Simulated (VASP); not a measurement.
Here is a VASP 6.6.1 calculation.

Contents of INCAR:

```
SYSTEM = Ca
PREC = Accurate
ENCUT = 520
EDIFF = 1E-6
ISMEAR = -1
SIGMA = 0.13605693000000002
LREAL = .False.
LASPH = .True.
NELM = 60
ALGO = Normal
ISIF = 2
LWAVE = .False.
LCHARG = .False.
GGA = PE
NBANDS = 17
```

The input KPOINTS:

```
regular mesh
0
Gamma
  8 8 8
  0 0 0
```

Contents of POSCAR:

```
Ca
1.0
    0.0000000000      4.2985212150      4.2985212150
    4.2985212150      0.0000000000      4.2985212150
    4.2985212150      4.2985212150      0.0000000000
Ca
2
Direct
    0.0000000000      0.0000000000      0.0000000000
    0.2500000000      0.2500000000      0.2500000000
```

Potentials or basis: VASP PAW PBE potentials, release 64 (Ca_sv).

The run is started by

```bash
$ cat potpaw_PBE.64/Ca_sv/POTCAR > POTCAR
$ mpirun -np 1 vasp_std > vasp.out
```

Q: Estimate the pressure.

A: 0.0 GPa.

Q: What does it give for the band gap on the k mesh?

A: Zero (bands 10 and 11 overlap by 0.79 eV).

Timing: the PBE single point behind this (2 atoms in its input) took 42 s on one MPI rank of Intel Xeon 8481C. The host was shared with other jobs, which can slow a run.
